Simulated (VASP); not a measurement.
Crystal: Si2Ni.

```
Si Ni
1.0
     0.00000    2.70300    2.70300
     2.70300    0.00000    2.70300
     2.70300    2.70300    0.00000
Si Ni
2 1
Direct
  0.25000 0.25000 0.25000
  0.75000 0.75000 0.75000
  0.00000 0.00000 0.00000
```

Base run:

- Program: VASP 6.6.1
- Functional: PBE
- Potentials or basis: VASP PAW PBE potentials, release 64 (Si, Ni)
- Cutoff: 600 eV
- k mesh: 7 × 7 × 7
- Occupations: fermi-dirac, width 0.1 eV
- Spin: collinear spin, ferromagnetic start
- Starting moments: [0.0, 0.0, 1.0] μB

Its results: band gap on the k mesh zero (filled and empty bands overlap); pressure 3.0 GPa; net moment 0.00 μB per cell.

The run is repeated on the same cell with these changes: k mesh from 7 × 7 × 7 to 6 × 6 × 6. What comes out?

Band gap on the k mesh zero (filled and empty bands overlap); pressure 3.7 GPa; net moment 0.00 μB per cell.

Caveats: the moments typed at the start vanished in this run; the cell stands under pressure (at least some runs).

Cost: of two timed runs behind this (PBE single point; inputs of 3 atoms), the shorter took 24 s of wall time and the longer 47 s, on one MPI rank of Intel Xeon (Emerald Rapids) or Intel Xeon 8481C. Launch command: `mpirun -np 1 vasp_std > vasp.out`. The hosts were shared, so the times are rough.
